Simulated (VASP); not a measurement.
The system is Cr.

```
CELL_PARAMETERS angstrom
-1.44000 1.44000 1.44000
1.44000 -1.44000 1.44000
1.44000 1.44000 -1.44000
ATOMIC_POSITIONS crystal
Cr 0.00000 0.00000 0.00000
```

| Property | Result |
| --- | --- |
| Program | VASP 6.6.1 |
| Task | relaxation of cell and atoms |
| Functional | r2SCAN |
| Potentials or basis | VASP PAW PBE potentials, release 64 (Cr_pv) |
| Cutoff | 550 eV |
| k mesh | 26 × 26 × 26 |
| Occupations | methfessel-paxton, width 0.1 eV |
| Spin | no spin polarisation |

At the start: pressure -12.8 GPa; volume 11.94 Å³/atom.

How do energy, volume and symmetry change on relaxing?

Over 4 steps the energy falls by 24.9 meV/atom and the volume is 11.35 Å³/atom (-5.0 %); space group Im-3m (No. 229, to 0.1 Å) before and after.

The path:
```tsv
step	energy change (eV)	largest force (eV/Å)	pressure (GPa)	volume (Å³)
1	0.0000	0.0000	-12.77	11.94
2	0.0599	0.0000	30.02	10.37
3	-0.0248	0.0000	-0.40	11.36
4	-0.0249	0.0000	-0.04	11.35
```

Final structure:
```
CELL_PARAMETERS angstrom
-1.41574 1.41574 1.41574
1.41574 -1.41574 1.41574
1.41574 1.41574 -1.41574
ATOMIC_POSITIONS crystal
Cr 0.00000 0.00000 0.00000
```

Caveat: the PAW data sets were made with another functional, which shifts forces and pressure a little; the run has no spin polarisation.

The r2SCAN cell relaxation behind this took 24 min of wall time on one MPI rank of virtual AMD Turin. The command was `mpirun -np 1 vasp_std > vasp.out`. The host was shared with other jobs, which can slow a run.
